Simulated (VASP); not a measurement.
# Sr (P6_3/mmc) in VASP: further runs, part 2 of 2

VASP 6.6.1.

**4. Relaxation of cell and atoms, PBEsol**

File INCAR:

```
ALGO = Fast ; EDIFF = 1E-7
EDIFFG = -0.05 ; ENCUT = 600
GGA = PS ; IBRION = 2
ISIF = 3 ; ISMEAR = 0
LASPH = T ; LCHARG = F
LREAL = F ; LWAVE = F
NELM = 60 ; NSW = 80
PREC = Accurate ; SIGMA = 0.1
```

File KPOINTS:

```
k-points
0
Gamma
  6 6 4
```

File POSCAR:

```
Sr
1.0
    3.3015722709      0.0000000000      0.0000000000
   -1.6507861355      2.8592454591      0.0000000000
    0.0000000000      0.0000000000      5.3919889975
Sr
2
Direct
    0.3333333333      0.6666666667      0.2500000000
    0.6666666667      0.3333333333      0.7500000000
```

Potentials or basis: VASP PAW PBE potentials, release 64 (Sr_sv).

Launch:

```bash
$ cat potpaw_PBE.64/Sr_sv/POTCAR > POTCAR
$ mpirun -np 1 vasp_std > vasp.out
```

OUTCAR:

```text
EDIFF = 1E-7
   EDIFFG = -0.05
   ENCUT = 600
   GGA = PS
   IBRION = 2
   ISIF = 3
   ISMEAR = 0
   LASPH = T
   LREAL = F
   NELM = 60
   NSW = 80
   PREC = Accurate

 ion  position               nearest neighbor table
   1  0.333  0.667  0.250-   2 3.30   2 3.30   2 3.30   2 3.30   2 3.30   2 3.30   2 4.67   2 4.67
                             2 4.67   2 4.67   2 4.67   2 4.67
   2  0.667  0.333  0.750-   1 3.30   1 3.30   1 3.30   1 3.30   1 3.30   1 3.30   1 4.67   1 4.67
                             1 4.67   1 4.67   1 4.67   1 4.67

  LATTYP: Found a hexagonal cell.
 ALAT       =     3.3015722709
 C/A-ratio  =     1.6331579487

  Lattice vectors:

 A1 = (   3.3015722709,   0.0000000000,   0.0000000000)
 A2 = (  -1.6507861355,   2.8592454591,   0.0000000000)
 A3 = (   0.0000000000,   0.0000000000,   5.3919889975)

Analysis of symmetry for initial positions (statically):
=====================================================================
 Subroutine PRICEL returns:
 Original cell was already a primitive cell.

 Routine SETGRP: Setting up the symmetry group for a
 hexagonal supercell.

 Subroutine GETGRP returns: Found 24 space group operations
 (whereof 12 operations were pure point group operations)
 out of a pool of 24 trial point group operations.

The static configuration has the point symmetry D_3d.
 The point group associated with its full space group is D_6h.

Analysis of symmetry for dynamics (positions and initial velocities):
=====================================================================
 Subroutine PRICEL returns:
 Original cell was already a primitive cell.

 Routine SETGRP: Setting up the symmetry group for a
 hexagonal supercell.

 Subroutine GETGRP returns: Found 24 space group operations
 (whereof 12 operations were pure point group operations)
 out of a pool of 24 trial point group operations.

The dynamic configuration has the point symmetry D_3d.
 The point group associated with its full space group is D_6h.

 Subroutine INISYM returns: Found 24 space group operations
 (whereof 12 operations are pure point group operations),
 and found     1 'primitive' translations

----------------------------------------------------------------------------------------

                                     Primitive cell

  volume of cell :      50.9004

  direct lattice vectors                    reciprocal lattice vectors
     3.301572271  0.000000000  0.000000000     0.302885994  0.174871310  0.000000000
    -1.650786135  2.859245459  0.000000000     0.000000000  0.349742621  0.000000000
     0.000000000  0.000000000  5.391988998     0.000000000  0.000000000  0.185460319

  length of vectors
     3.301572271  3.301572271  5.391988998     0.349742621  0.349742621  0.185460319

  position of ions in fractional coordinates (direct lattice)
     0.333333333  0.666666667  0.250000000
     0.666666667  0.333333333  0.750000000

  ion indices of the primitive-cell ions
   primitive index   ion index
                 1           1
                 2           2

----------------------------------------------------------------------------------------

 KPOINTS: k-points

Automatic generation of k-mesh.
 Grid dimensions read from file:
 generate k-points for:    6    6    4

 Generating k-lattice:

  Cartesian coordinates                     Fractional coordinates (reciprocal lattice)
[... 48 lines left out ...]
   ISTART =      0    job   : 0-new  1-cont  2-samecut
   ICHARG =      2    charge: 1-file 2-atom 10-const
   ISPIN  =      1    spin polarized calculation?
   LNONCOLLINEAR =      F non collinear calculations
   LSORBIT =      F    spin-orbit coupling
   LASPH  =      T    aspherical Exc in radial PAW
   ENCUT  =  600.0 eV  44.10 Ry    6.64 a.u.   6.59  6.59 10.77*2*pi/ulx,y,z
   NELM   =     60;   NELMIN=  2; NELMDL= -5     # of ELM steps
   EDIFF  = 0.1E-06   stopping-criterion for ELM
   LREAL  =      F    real-space projection
   EDIFFG = -.5E-01   stopping-criterion for IOM
   NSW    =     80    number of steps for IOM
   IBRION =      2    ionic relax: 0-MD 1-quasi-New 2-CG
   NFREE  =      1    steps in history (QN), initial steepest desc. (CG)
   ISIF   =      3    stress and relaxation
   ISYM   =      2    0-nonsym 1-usesym 2-fastsym
   POTIM  = 0.5000    time-step for ionic-motion
   TEBEG  =    0.0;   TEEND  =   0.0 temperature during run
   PSTRESS=    0.0 pullay stress
   NELECT =      20.0000    total number of electrons
   NUPDOWN=      -1.0000    fix difference up-down
   EMIN   =  10.00;   EMAX   =-10.00  energy-range for DOS
   EFERMI =   0.00;   METHOD = LEGACY
   ISMEAR =     0;   SIGMA  =   0.10  broadening in eV -4-tet -1-fermi 0-gaus
   EFERMI_NEDOS =   21; number of points for ismear=-14 and -15
   IALGO  =     68    algorithm
   IMIX   =      4    mixing-type and parameters
     AMIX     =   0.40;   BMIX     =  1.00
     AMIX_MAG =   1.60;   BMIX_MAG =  1.00
  volume/ion in A,a.u.               =      25.45       171.75
  Fermi-wavevector in a.u.,A,eV,Ry     =   1.199070  2.265913 19.562022  1.437768
  Thomas-Fermi vector in A             =   2.334942
   LORBIT       =      0    0 simple, 1 ext, 2 COOP (PROOUT), +10 PAW based schemes
   GGA     = PS    functional components
   LHFCALC =     F    Hartree Fock is set to
   AEXX    =    0.0000 exact exchange contribution
   IVDW    =     0    specifies the selected vdW correction
   LEPSILON=     F    determine dielectric tensor
   LRPA    =     F    only Hartree local field effects (RPA)
 conjugate gradient relaxation of ions
 non-spin polarized calculation
 RMM-DIIS sequential band-by-band and
 Gauss-broadening in eV      SIGMA  =   0.10
  energy-cutoff  :      600.00
  volume of cell :       50.90
 maximum number of plane-waves:      1737
 NGX is ok and might be reduce to    28
   NGX = 13   NGY = 13   NGZ = 21

--------------------------------------- Ionic step        1  -------------------------------------------

 number of electron      20.0000000 magnetization

 Free energy of the ion-electron system (eV)
  ---------------------------------------------------
  ext. energy  EPLUGINS =         0.00000000
  ---------------------------------------------------
  free energy    TOTEN  =        -1.15254098 eV

  energy without entropy =       -1.14631098  energy(sigma->0) =       -1.14942598

 E-fermi :   4.8870     XC(G=0): -10.2952

 val. band max:        4.8628778700   @ k =   0.1667   0.1667   0.2500
 cond. band min:       5.0007999152   @ k =   0.3333   0.3333   0.5000
 fundamental gap:      0.1379220453
 Fermi energy:         4.8869993150

 k-point     1 :       0.0000    0.0000    0.0000
  band No.  band energies     occupation
      1     -30.7244      2.00000
      2     -30.3697      2.00000
      3     -13.8547      2.00000
      4     -11.9918      2.00000
      5     -11.9918      2.00000
      6     -11.7635      2.00000
      7     -11.7426      2.00000
      8     -11.7426      2.00000
      9       0.8788      2.00000
     10       3.2849      2.00000
     11       7.9355      0.00000
     12       7.9368      0.00000
     13       7.9369      0.00000
     14       7.9375      0.00000
[... 373 lines left out ...]
--------------------------------------- Ionic step        2  -------------------------------------------

 number of electron      20.0000001 magnetization

------------------------ aborting loop EDIFF was not reached (unconverged)  ----------------------------

  FORCE on cell =-STRESS in cart. coord.  units (eV):
  Direction    XX          YY          ZZ          XY          YZ          ZX
  --------------------------------------------------------------------------------------
  -------------------------------------------------------------------------------------
  Total        1.9168833      1.9168833      1.4179088     -0.0000000      0.0000000      0.0000000
  in kB       36.5656425     36.5656425     27.0474190     -0.0000000      0.0000000      0.0000000
  external PRESSURE =      33.3929014 kB  Pullay stress =       0.0000000 kB
[... 95 lines left out ...]
--------------------------------------- Ionic step        5  -------------------------------------------

 number of electron      19.9999999 magnetization

 Free energy of the ion-electron system (eV)
  ---------------------------------------------------
  ext. energy  EPLUGINS =         0.00000000
  ---------------------------------------------------
  free energy    TOTEN  =        -3.64630847 eV

  energy without entropy =       -3.62862325  energy(sigma->0) =       -3.63746586

 E-fermi :   1.6524     XC(G=0):  -7.5522

 val. band max:        1.6161890955   @ k =   0.3333   0.1667   0.0000
 cond. band min:       1.6528817409   @ k =   0.3333   0.0000   0.0000
 fundamental gap:      0.0366926454
 Fermi energy:         1.6523906937

 k-point     1 :       0.0000    0.0000    0.0000
  band No.  band energies     occupation
      1     -34.8189      2.00000
      2     -34.8006      2.00000
      3     -16.9517      2.00000
      4     -16.7449      2.00000
      5     -16.7449      2.00000
      6     -16.7141      2.00000
      7     -16.7109      2.00000
      8     -16.7109      2.00000
      9      -2.0938      2.00000
     10       0.5080      2.00000
     11       1.8127      0.02340
     12       3.9469      0.00000
     13       4.0498      0.00000
     14       7.3228      0.00000
[... 367 lines left out ...]
  FREE ENERGIE OF THE ION-ELECTRON SYSTEM (eV)
  ---------------------------------------------------
  free  energy   TOTEN  =        -3.6463084743 eV

  energy  without entropy=       -3.6286232499  energy(sigma->0) =       -3.63746586

 reached required accuracy - stopping structural energy minimisation
```

OSZICAR:

```text
N       E                     dE             d eps       ncg     rms          rms(c)
DAV:   1     0.110642362027E+03    0.11064E+03   -0.11460E+04   588   0.150E+03
DAV:   2     0.549791855527E+01   -0.10514E+03   -0.10324E+03   750   0.286E+02
DAV:   3    -0.117430629276E+01   -0.66722E+01   -0.66518E+01  1044   0.561E+01
DAV:   4    -0.128884429136E+01   -0.11454E+00   -0.11453E+00   792   0.621E+00
[... 164 lines left out ...]
RMM:  19    -0.364630768930E+01   -0.72296E-06   -0.58033E-06   540   0.884E-03    0.735E-05
RMM:  20    -0.364630807036E+01   -0.38106E-06   -0.34186E-06   511   0.674E-03    0.642E-05
RMM:  21    -0.364630828223E+01   -0.21187E-06   -0.20493E-06   477   0.506E-03    0.135E-04
RMM:  22    -0.364630840737E+01   -0.12514E-06   -0.12457E-06   446   0.392E-03    0.289E-04
RMM:  23    -0.364630847434E+01   -0.66967E-07   -0.72617E-07   423   0.299E-03
   5 F= -.36463085E+01 E0= -.36374659E+01  d E =-.249377E+01
```

Run time: 2.8 min. Hardware: 1 thread of Intel Xeon 6975P-C (Granite Rapids), shared host; peak memory 0.19 GiB.

What came out:

```yaml
Free_energy: -3.6463 eV
Relaxed_volume: 52.89 Å³/atom
Relaxed_cell: a = 4.235 Å, b = 4.235 Å, c = 6.809 Å, α = 90.00°, β = 90.00°, γ = 120.00°
Space_group_after_relaxing_to_0.1_Å: P6_3/mmc (No. 194)
Energy_gained_by_relaxing: 1246.9 meV/atom
Ionic_steps: 5
Pressure_after_relaxing: -0.1 GPa
Band_gap_on_the_k_mesh: zero (bands 10 and 11 overlap by 0.23 eV)
```

Step by step:
```tsv
step	energy change (eV)	largest force (eV/Å)	pressure (GPa)	volume (Å³)
1	0.0000	0.0000	23.71	50.90
2	-1.8401	0.0000	3.34	83.99
3	-2.4652	0.0000	1.15	96.33
4	-2.3832	0.0000	-1.61	124.52
5	-2.4938	0.0000	-0.11	105.79
```

Final structure:
```xyz
2
Lattice="4.2354 0.0000 0.0000 -2.1177 3.6680 0.0000 0.0000 0.0000 6.8094" Properties=species:S:1:pos:R:3 pbc="T T T"
Sr    0.0000    2.4453    1.7024
Sr    2.1177    1.2227    5.1071
```

Levels at points of the mesh, in eV from the Fermi level:
```tsv
k point	band 6	band 7	band 8	band 9	band 10	band 11	band 12	band 13	band 14
(0.00, 0.00, 0.00)	-18.37	-18.36	-18.36	-3.75	-1.14	0.16	2.29	2.40	5.67
(0.50, 0.00, 0.00)	-18.45	-18.42	-18.39	-1.18	-0.57	0.03	0.20	1.37	2.14
(0.00, 0.00, 0.50)	-18.38	-18.38	-18.38	-2.75	-2.75	1.32	1.32	2.28	2.28
(0.50, 0.00, 0.50)	-18.43	-18.42	-18.42	-0.87	-0.87	0.26	0.26	1.34	1.34
```

Caveat: the k points lie up to 0.29 Å⁻¹ apart in the final cell; the volume moved by over 15 % at a fixed basis, so the end points are rough; the PAW data sets were made with another functional, which shifts forces and pressure a little.

**5. Overview**

```csv
task,cell,cutoff (eV),gap on the mesh (eV),pressure (GPa)
single point,"a = 3.302, b = 3.302, c = 5.392 Å, angles 90.0, 90.0, 120.0°, 2 atoms",520,none,23.7
single point,"a = 4.190, b = 4.190, c = 6.824 Å, angles 90.0, 90.0, 120.0°, 2 atoms",520,none,0.1
relaxation of cell and atoms,"relaxed from a = 3.302, b = 3.302, c = 5.392 Å, angles 90.0, 90.0, 120.0°, 2 atoms",600,none,-0.1
```

Alike in all rows: level PBEsol; potentials or basis VASP PAW PBE potentials, release 64 (Sr_sv); no spin polarisation; k mesh 6 × 6 × 4; smearing gaussian 0.1 eV.

Caveats: some runs use coarse meshes; the PAW data sets were made with another functional, which shifts forces and pressure a little; the volume moved by over 15 % at a fixed basis, so the end points are rough (at least some runs).

Absolute energies hang on the potentials; compare differences alone.

The gap in the log of VASP goes by the Fermi energy; the results here count the filled bands.